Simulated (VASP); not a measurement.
Write the native input for VASP 6.6.1 that does the following.

```
Task                   : single point
Functional             : PBE
Potentials or basis    : VASP PAW PBE potentials, release 64 (P, Sb, Ga_d)
Cutoff                 : 500 eV
k mesh                 : 8 × 8 × 8
Occupations            : fermi-dirac, width 0.02 eV
Spin                   : no spin polarisation
Dipole correction      : no
Further INCAR settings : ALGO = Normal; EDIFF = 1e-06; NBANDS = 46
```

The structure of Ga4Sb3P lies in POSCAR:

```
Ga4Sb3P
1.0
    2.1132206001      1.2200684823     13.7826632555
   -2.1132206001      1.2200684823     13.7826632555
    0.0000000000     -2.4401369646     13.7826632555
P Sb Ga
1 3 4
Direct
   -0.0001744851     -0.0001744851     -0.0001744851
    0.7467285977      0.7467285977      0.7467285977
    0.4999272530      0.4999272530      0.4999272530
    0.2531594903      0.2531594903      0.2531594903
    0.6823115612      0.6823115612      0.6823115612
    0.4359618907      0.4359618907      0.4359618907
    0.1893551400      0.1893551400      0.1893551400
    0.9427305522      0.9427305522      0.9427305522
```

These files were run (other wordings do the same):

INCAR

```
ALGO = Normal
EDIFF = 1E-6
ENCUT = 500
GGA = PE
GGA_COMPAT = F
ISIF = 2
ISMEAR = -1
LASPH = T
LCHARG = F
LREAL = F
LWAVE = F
NBANDS = 46
NELM = 120
PREC = Accurate
SIGMA = 0.02
```

KPOINTS

```
k-points
0
Gamma
  8 8 8
```

Potentials or basis: VASP PAW PBE potentials, release 64 (P, Sb, Ga_d).

Launch:

```bash
$ cat potpaw_PBE.64/P/POTCAR potpaw_PBE.64/Sb/POTCAR potpaw_PBE.64/Ga_d/POTCAR > POTCAR
$ mpirun -np 1 vasp_std > vasp.out
```

Results of the run:

| Item | Value |
| --- | --- |
| Pressure | 2.1 GPa |
| Largest force | 0.049 eV/Å |
| Band gap on the k mesh | zero (bands 36 and 37 overlap by 0.13 eV) |

Caveat: semilocal functionals underestimate gaps, and a narrow one can read as zero; spin-orbit coupling is left out, which moves the levels of the heavy elements.

Wall time 92 min on 1 thread of Intel(R) Xeon(R) 6975P-C (Granite Rapids) (shared host), peak memory 2.2 GiB.
